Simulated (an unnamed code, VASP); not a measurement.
## B2SbAs: VASP beside the unnamed code

Contents of POSCAR:

```
B2SbAs
1.0
    3.4746496797      0.0000000000      0.0000000000
    0.0000000000      3.4746496797      0.0000000000
    0.0000000000      0.0000000000      4.9314621535
As B Sb
1 2 1
Direct
    0.0000000000      0.0000000000      0.0000000000
    0.0000000000      0.5000000000      0.7698922570
    0.5000000000      0.0000000000      0.2301077430
    0.5000000000      0.5000000000      0.5000000000
```

INCAR.step1

```
PREC = Accurate
ENCUT = 520
ISMEAR = 0
SIGMA = 0.01
LREAL = F
LASPH = T
NELM = 60
NBANDS = 16
GGA = PE
ALGO = Normal
EDIFF = 1E-4
LWAVE = T
LCHARG = F
```

File INCAR.step2:

```
PREC = Accurate
ENCUT = 520
EDIFF = 1E-6
ISMEAR = 0
SIGMA = 0.01
LREAL = F
LASPH = T
NELM = 60
ALGO = Normal
ISIF = 2
LWAVE = F
LCHARG = T
METAGGA = R2SCAN
LMIXTAU = T
LELF = T
LVHAR = T
NBANDS = 16
ISTART = 1
```

Contents of KPOINTS:

```
regular mesh
0
Gamma
  6 6 4
```

Input for the unnamed code:

```yaml
crystal:
  lattice:
    - [3.4746496797, 0.0, 0.0]
    - [0.0, 3.4746496797, 0.0]
    - [0.0, 0.0, 4.9314621535]
  atoms:
    - { symbol: As, position: [0.0, 0.0, 0.0] }
    - { symbol: B, position: [0.0, 0.5, 0.769892257] }
    - { symbol: Sb, position: [0.5, 0.5, 0.5] }
    - { symbol: B, position: [0.5, 0.0, 0.230107743] }
kpoints:
  mp_grid: { grid: [6, 6, 4] }
hamiltonian:
  xc: r2scan
scf:
  occupations: { method: fixed }
  n_extra_bands: 5
output:
  forces: true
  stress: true
  eigenvalues: true
```

Alike in both runs: task single point; functional r2SCAN; k mesh 6 × 6 × 4; no spin polarisation.

```csv
,VASP,unnamed code
version,VASP 6.6.1,unnamed code
potentials or method,"VASP PAW PBE potentials, release 64 (As, B, Sb)","plane waves, PAW"
plane-wave cutoff (eV),520,500
occupations,"gaussian, width 0.01 eV",fixed
valence electrons in the cell,16,36
```

The unnamed code gave:

- gap on the k mesh at the Fermi level (eV): 0.92
- pressure (GPa): 8.4
- rms of the force components (eV/Å): 0.053

**Question.** Estimate VASP's values.

**Answer.** gap on the k mesh at the Fermi level (eV): 0.92; pressure (GPa): 9.0; rms of the force components (eV/Å): 0.081.

VASP's potentials were made for PBE, not for r2SCAN. VASP's potentials hold 16 valence electrons a cell and the unnamed code's 36, so a difference there can come from the potentials and not from the codes.

Spin-orbit coupling is off throughout.

Cost of the runs:

|  | VASP | unnamed code |
| --- | --- | --- |
| wall time | not given | 6 s |
| run on | 1 core | 2 threads |
| processor | AMD EPYC 7R13 | Arm Neoverse V1 |
| launch command | `mpirun -np 1 vasp_std > vasp.out` | `dft run input.yaml --threads 2 --pin off --max-ram 2764MiB --backend cpu --events-out ev --progress --plain --runs-dir out` |

Each time is that of a single run on a shared host, so it is rough. A run may also have computed things that aren't shown. The unnamed code was a development build.
